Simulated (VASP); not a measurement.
Crystal: Rh.

```
Rh
1.0
     2.61829    0.00000    0.00000
    -1.30914    2.26750    0.00000
     0.00000    0.00000    2.46119
Rh
1
Direct
  0.00000 0.00000 0.00000
```

This isn't the form of Rh at room conditions, which is fcc.

| Item | Value |
| --- | --- |
| Program | VASP 6.6.1 |
| Task | relaxation of cell and atoms |
| Functional | PBE |
| Potentials or basis | VASP PAW PBE potentials, release 64 (Rh_pv) |
| Cutoff | 500 eV |
| k mesh | 17 × 17 × 15 |
| Occupations | fermi-dirac, width 0.1 eV |
| Spin | no spin polarisation |

At the start: pressure 11.6 GPa; volume 14.61 Å³/atom.

Problem. Where does the relaxation end?

Solution. Over 9 steps the energy falls by 33.0 meV/atom and the volume is 15.36 Å³/atom (+5.1 %); space group P6/mmm (No. 191, to 0.1 Å) before and after.

The path:
```tsv
step	energy change (eV)	largest force (eV/Å)	pressure (GPa)	volume (Å³)
1	0.0000	0.0000	11.57	14.61
2	0.0553	0.0000	-15.76	16.95
3	-0.0316	0.0000	-1.08	15.43
4	-0.0317	0.0000	-0.83	15.41
5	-0.0317	0.0000	-0.62	15.39
6	-0.0324	0.0000	0.84	15.30
7	-0.0329	0.0000	0.26	15.34
8	-0.0329	0.0000	-0.27	15.38
9	-0.0330	0.0000	0.00	15.36
```

Final structure:
```
Rh
1.0
     2.63916    0.00000    0.00000
    -1.31958    2.28558    0.00000
     0.00000    0.00000    2.54566
Rh
1
Direct
  0.00000 0.00000 0.00000
```

Timing: the PBE cell relaxation behind this took 2.5 min of wall time on one MPI rank of Intel Xeon (Emerald Rapids). The command was `mpirun -np 1 vasp_std > vasp.out`. The host was shared, so the time is rough.
